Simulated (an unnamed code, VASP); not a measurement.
One calculation of GeN, two programs

The input INCAR:

```
SYSTEM = GeN
PREC = Accurate
ENCUT = 600
EDIFF = 1E-6
ISMEAR = 0
SIGMA = 0.1
LREAL = .False.
LASPH = .True.
NELM = 80
ALGO = Normal
ISIF = 3
LWAVE = .False.
LCHARG = .False.
GGA = PS
IBRION = 2
NSW = 80
EDIFFG = -0.01
```

The input KPOINTS:

```
regular mesh
0
Gamma
  18 18 8
  0 0 0
```

Contents of POSCAR:

```
GeN
1.0
    2.9864533903      0.0000000000      0.0000000000
   -1.4932266951      2.5863445032      0.0000000000
    0.0000000000      0.0000000000      5.5181610088
Ge N
2 2
Direct
    0.6666666667      0.3333333333      0.7500000000
    0.3333333333      0.6666666667      0.2500000000
    0.0000000000      0.0000000000      0.0000000000
    0.0000000000      0.0000000000      0.5000000000
```

Input for the unnamed code:

```yaml
crystal:
  lattice:
    - [2.9864533903, 0.0, 0.0]
    - [-1.4932266951, 2.5863445032, 0.0]
    - [0.0, 0.0, 5.5181610088]
  atoms:
    - { symbol: Ge, position: [0.6666666667, 0.3333333333, 0.75] }
    - { symbol: Ge, position: [0.3333333333, 0.6666666667, 0.25] }
    - { symbol: "N", position: [0.0, 0.0, 0.0] }
    - { symbol: "N", position: [0.0, 0.0, 0.5] }
basis:
  ecutwfc: 420
kpoints:
  mp_grid: { grid: [18, 18, 8] }
hamiltonian:
  xc: pbesol
scf:
  occupations: { method: gaussian, width: 0.1 }
output:
  forces: true
  stress: true
  eigenvalues: true
relax:
  adjacent_minimum: "off"
  f_tol: 0.01
  max_steps: 60
  cell: { stress_tol: 0.1 }
```

Alike in both runs: task relaxation of cell and atoms; functional PBEsol; k mesh 18 × 18 × 8; occupations gaussian, width 0.1 eV; no spin polarisation.

|  | VASP | unnamed code |
| --- | --- | --- |
| version | VASP 6.6.1 | unnamed code |
| potentials or method | VASP PAW PBE potentials, release 64 (Ge_d, N), cutoff 600 eV | scalar-relativistic, plane waves, PAW |
| valence electrons in the cell | 38 | 38 |

The unnamed code gave:

| Property | Result |
| --- | --- |
| gap on the k mesh at the Fermi level, each at its own relaxed structure (eV) | none |
| relaxed volume (Å³/atom) | 10.66 |
| relaxed cell length with the largest relative difference (Å) | 2.987 |

**Question.** What did VASP give for the same quantities?

**Answer.** gap on the k mesh at the Fermi level, each at its own relaxed structure (eV): none; relaxed volume (Å³/atom): 10.66; relaxed cell length with the largest relative difference (Å): 2.988.

VASP's potentials were made for PBE, not for PBEsol. A gap of «none» marks a metal or a gap that the smearing closes.

Time and hardware:

- unnamed code: 53 s of wall time on 1 thread of an AMD EPYC 7R43 (Zen 3), started by `dft run input.yaml --threads 1 --pin off --max-ram 2560MiB --backend cpu --events-out ev --progress --plain --runs-dir out`.

Each run was timed once on a shared host, so it is rough. The unnamed code's time covers its whole relaxation, of 4 steps. The unnamed code was a development build. These times show the scale of the cost.
